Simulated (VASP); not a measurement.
## Ta3BN3: relaxation of cell and atoms with PBE

Crystal: Ta3BN3.

```
CELL_PARAMETERS angstrom
4.37235 0.00000 0.00000
0.00000 4.37235 0.00000
0.00000 0.00000 5.51358
ATOMIC_POSITIONS crystal
Ta 0.50000 0.00000 0.58387
Ta 0.00000 0.50000 0.58387
Ta 0.50000 0.50000 0.72769
B 0.50000 0.50000 0.40717
N 0.00000 0.00000 0.79090
N 0.50000 0.00000 0.09045
N 0.00000 0.50000 0.09045
```

The cell was generated, and may not be a known phase.

```yaml
Program: VASP 6.6.1
Task: relaxation of cell and atoms
Functional: PBE
Potentials_or_basis: VASP PAW PBE potentials, release 64 (Ta_pv, B, N)
Cutoff: 600 eV
k_mesh: 3 × 3 × 2
Occupations: gaussian, width 0.15 eV
Spin: no spin polarisation
Dipole_correction: no
Further_INCAR_settings: ALGO = Normal; EDIFF = 1e-07; IBRION = 2; EDIFFG = -0.08; NSW = 36; ISIF = 3
```

The relaxed volume is 11.81 Å³/atom, the relaxed cell is a = 4.365 Å, b = 4.365 Å, c = 4.338 Å, α = 90.00°, β = 90.00°, γ = 90.00° and the space group after relaxing (to 0.1 Å) is Pm-3m (No. 221). The energy gained by relaxing is 3528.7 meV/atom and the ionic steps are 28. The pressure after relaxing is -0.4 GPa, the largest force after relaxing is 0.058 eV/Å and the band gap on the k mesh is zero (an odd number of electrons rules out a gap without spin polarisation).

Forces in eV/Å, atoms in the order of the input:
```
Ta   0.000  0.000  0.038
Ta   0.000  0.000  0.038
Ta   0.000  0.000 -0.058
B    0.000  0.000 -0.002
N    0.000  0.000 -0.040
N    0.000  0.000  0.012
N    0.000  0.000  0.012
```

Stress tensor (GPa, compression positive):
```
-0.50  0.00  0.00
 0.00 -0.50  0.00
 0.00  0.00 -0.18
```

The path:
```csv
step,energy change (eV),largest force (eV/Å),pressure (GPa),volume (Å³)
1,0.0000,19.3829,15.06,105.41
2,-7.1021,3.8474,-35.95,127.79
3,-6.8950,4.2285,-30.14,119.50
4,-12.6463,24.4387,33.93,81.15
5,-15.3842,7.2064,-7.76,91.36
6,-15.4764,8.6801,-3.95,90.00
7,-15.4840,9.3482,-2.27,89.45
8,-18.5980,6.2658,23.24,80.75
9,-18.6582,8.5794,38.07,78.13
10,-19.5430,9.9566,37.58,77.81
11,-21.2925,13.0305,38.19,76.86
12,-18.3995,24.1815,51.07,74.97
13,-21.4780,13.8582,39.30,76.52
14,-23.3838,8.2836,20.60,78.96
15,-24.5602,1.3673,-2.07,83.55
16,-24.5602,1.2987,-2.58,83.70
17,-24.5859,1.0997,-1.73,83.43
18,-24.6325,0.5790,1.00,82.64
19,-24.6378,0.6083,2.45,82.25
20,-24.6558,0.5421,1.35,82.53
21,-24.6745,0.4230,-1.28,83.22
22,-24.6843,0.1877,-0.64,82.96
23,-24.6875,0.3073,0.03,82.71
24,-24.6914,0.1954,0.17,82.63
25,-24.6974,0.1649,0.68,82.39
26,-24.6977,0.2463,0.84,82.33
27,-24.7004,0.1359,0.11,82.52
28,-24.7009,0.0577,-0.39,82.65
```

Final structure:
```
Ta B N
1.0
     4.36514    0.00000    0.00000
     0.00000    4.36514    0.00000
     0.00000    0.00000    4.33769
Ta B N
3 1 3
Cartesian
  2.1826 4.3651 2.3261
  0.0000 2.1826 2.3261
  2.1826 2.1826 0.1712
  2.1826 2.1826 2.3383
  0.0000 0.0000 2.3517
  2.1826 0.0000 0.1761
  0.0000 2.1826 0.1761
```

Levels at points of the mesh, in eV from the Fermi level:
```tsv
k point	band 21	band 22	band 23	band 24	band 25	band 26	band 27	band 28	band 29	band 30
(0.00, 0.00, 0.00)	-2.28	-2.13	-1.18	-1.07	-1.07	0.23	0.23	0.31	1.04	1.04
(0.00, 0.00, 0.50)	-3.17	-2.27	-2.27	-2.13	-1.87	-1.87	0.28	1.71	1.71	1.80
```

Wall time 11 min on 1 thread of Intel Xeon 8481C, with other jobs on the host, peak memory 0.26 GiB.

Caveat: the k points lie up to 0.72 Å⁻¹ apart in the final cell, too coarse for converged energies and pressures of a metal; the volume moved by over 15 % at a fixed basis, so the end points are rough; spin-orbit coupling is left out, which moves the levels of the heavy elements; an odd number of electrons without spin polarisation forces a metal; a magnetic or distorted state may lie lower; the relaxation stopped at a loose force limit of 0.08 eV/Å, so its end isn't a converged minimum.
